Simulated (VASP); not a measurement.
## GaP: single point with PBE+D3(BJ)

The system is GaP, a slab with vacuum.

```
P Ga
1.0
     3.85079    0.00000    0.00000
    -1.92539    3.33488    0.00000
     0.00000    0.00000   21.22846
P Ga
2 2
Direct
  0.00000 0.00000 0.18843
  0.33333 0.66667 0.34633
  0.33333 0.66667 0.22545
  0.66667 0.33333 0.37348
```

| Property | Result |
| --- | --- |
| Program | VASP 6.6.1 |
| Task | single point |
| Functional | PBE |
| Dispersion | D3(BJ) |
| Potentials or basis | VASP PAW PBE potentials, release 64 (P, Ga_d) |
| Cutoff | 400 eV |
| k mesh | 9 × 9 × 1 |
| Occupations | gaussian, width 0.05 eV |
| Spin | no spin polarisation |
| Dipole correction | yes |
| Further INCAR settings | ALGO = Normal; EDIFF = 1e-06; NBANDS = 26; NELMDL = -8 |

```yaml
Largest_force: 0.764 eV/Å
Band_gap_on_the_k_mesh: 0.05 eV (least direct gap 0.43 eV)
Dispersion_energy_per_atom: -0.207 eV
```

Forces on the atoms (eV/Å):
```
P    0.000  0.000  0.750
P    0.000  0.000  0.014
Ga   0.000  0.000 -0.764
Ga   0.000  0.000  0.000
```

Levels at points of the mesh, in eV from the valence-band top:
| k point | band 14 | band 15 | band 16 | band 17 | band 18 | band 19 | band 20 | band 21 | band 22 | band 23 |
| --- | --- | --- | --- | --- | --- | --- | --- | --- | --- | --- |
| (0.00, 0.00, 0.00) | -2.13 | -2.13 | -2.03 | 0.00 | 0.00 | 0.43 | 1.15 | 2.55 | 3.22 | 3.22 |

Wall time 2.1 min on 1 thread of Intel(R) Xeon(R) Processor (Emerald Rapids), with other jobs on the host, peak memory 0.34 GiB.

Caveat: semilocal functionals underestimate gaps, and a narrow one can read as zero.
